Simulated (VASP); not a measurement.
A run of VASP 6.6.1:

Contents of INCAR:

```
SYSTEM = LaS
PREC = Accurate
ENCUT = 500
EDIFF = 1E-6
ISMEAR = 0
SIGMA = 0.05
LREAL = .False.
LASPH = .True.
NELM = 200
ALGO = Normal
ISIF = 2
LWAVE = .False.
LCHARG = .False.
GGA = CA
NBANDS = 16
GGA_COMPAT = .False.
LMAXMIX = 6
```

The input KPOINTS:

```
regular mesh
0
Gamma
  14 14 14
  0 0 0
```

File POSCAR:

```
LaS
1.0
    0.0000000000      2.6962956677      2.6962956677
    2.6962956677      0.0000000000      2.6962956677
    2.6962956677      2.6962956677      0.0000000000
La S
1 1
Direct
    0.0000000000      0.0000000000      0.0000000000
    0.5000000000      0.5000000000      0.5000000000
```

Potentials or basis: VASP PAW LDA potentials, release 64 (La, S).

The run is started by

```bash
$ cat potpaw_LDA.64/La/POTCAR potpaw_LDA.64/S/POTCAR > POTCAR
$ mpirun -np 1 vasp_std > vasp.out
```

Hardware: 1 thread of Intel(R) Xeon(R) Processor (Emerald Rapids), with other jobs on the host.

Q: How long does it take, and how much memory?

A: Wall time 48 s on 1 thread of Intel(R) Xeon(R) Processor (Emerald Rapids), on a shared host, peak memory 0.21 GiB. Counts: scf iterations 12, k points 104.
